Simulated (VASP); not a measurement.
A run of VASP 6.6.1 is set up as follows.

INCAR

```
ALGO     = Normal         # electronic algorithm
EDIFF    = 1E-6           # SCF threshold, eV
ENCUT    = 520            # plane-wave cutoff, eV
GGA      = PE             # functional
ISIF     = 2              # what is computed and relaxed
ISMEAR   = -1             # smearing method
LASPH    = T              # aspherical terms in the spheres
LCHARG   = F              # write CHGCAR
LREAL    = F              # projectors in reciprocal space
LWAVE    = F              # write WAVECAR
NBANDS   = 30             # bands
NELM     = 60             # most SCF steps
PREC     = Accurate       # precision mode
SIGMA    = 0.1            # smearing width, eV
```

Contents of KPOINTS:

```
k-points
0
Gamma
  16 16 5
```

POSCAR

```
Au
1.0
    2.8785466405      0.0000000000      0.0000000000
   -1.4392733202      2.4928945166      0.0000000000
    0.0000000000      0.0000000000      9.6226931485
Au
4
Direct
    1.0000000000      1.0000000000      0.0000000000
    1.0000000000      0.0000000000      0.5000000000
    0.3333333333      0.6666666667      0.2500000000
    0.6666666667      0.3333333333      0.7500000000
```

Potentials or basis: VASP PAW PBE potentials, release 64 (Au).

Command:

```bash
$ cat potpaw_PBE.64/Au/POTCAR > POTCAR
$ mpirun -np 1 vasp_std > vasp.out
```

**Question.** What does it give for the pressure?

**Answer.** 6.2 GPa.

**Question.** What does it give for the band gap on the k mesh?

**Answer.** Zero (bands 22 and 23 overlap by 5.15 eV).

Stress tensor (GPa, compression positive):
```
6.53 0.00 0.00
0.00 6.53 0.00
0.00 0.00 5.49
```

Caveat: the cell stands under pressure; spin-orbit coupling is left out, which moves the levels of the heavy elements.

The PBE single point behind this (4 atoms in its input) took 51 s of wall time on one MPI rank of Intel Xeon 6975P-C (Granite Rapids). The host was shared, so the time is rough.
